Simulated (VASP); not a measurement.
LuSc:

```
CELL_PARAMETERS angstrom
3.61341 0.00000 0.00000
0.00000 3.61341 0.00000
0.00000 0.00000 3.61341
ATOMIC_POSITIONS crystal
Lu 0.00000 0.00000 0.00000
Sc 0.50000 0.50000 0.50000
```

The cell was generated, and may not be a known phase.

- Program: VASP 6.6.1
- Task: relaxation of cell and atoms
- Functional: PBE
- Potentials or basis: VASP PAW PBE potentials, release 64 (Lu, Sc_sv)
- Cutoff: 600 eV
- k mesh: 5 × 5 × 5
- Occupations: gaussian, width 0.2 eV
- Spin: no spin polarisation

At the start: pressure 7.7 GPa; volume 23.59 Å³/atom.

**Question.** How do energy, volume and symmetry change on relaxing?

**Answer.** Over 3 steps the energy falls by 75.4 meV/atom and the volume is 27.03 Å³/atom (+14.6 %); space group Pm-3m (No. 221, to 0.1 Å) before and after.

The path:
```csv
step,energy change (eV),largest force (eV/Å),pressure (GPa),volume (Å³)
1,0.0000,0.0000,7.71,47.18
2,-0.1469,0.0000,-0.99,55.37
3,-0.1509,0.0000,0.04,54.06
```

Final structure:
```
Lu Sc
1.0
     3.78126    0.00000    0.00000
     0.00000    3.78126    0.00000
     0.00000    0.00000    3.78126
Lu Sc
1 1
Direct
  0.00000 0.00000 0.00000
  0.50000 0.50000 0.50000
```

Timing: the PBE cell relaxation behind this (2 atoms in its input) needed 66 s of wall time on one MPI rank of Intel Xeon 8481C. Launch command: `mpirun -np 1 vasp_std > vasp.out`. The host was shared with other jobs, which can slow a run.
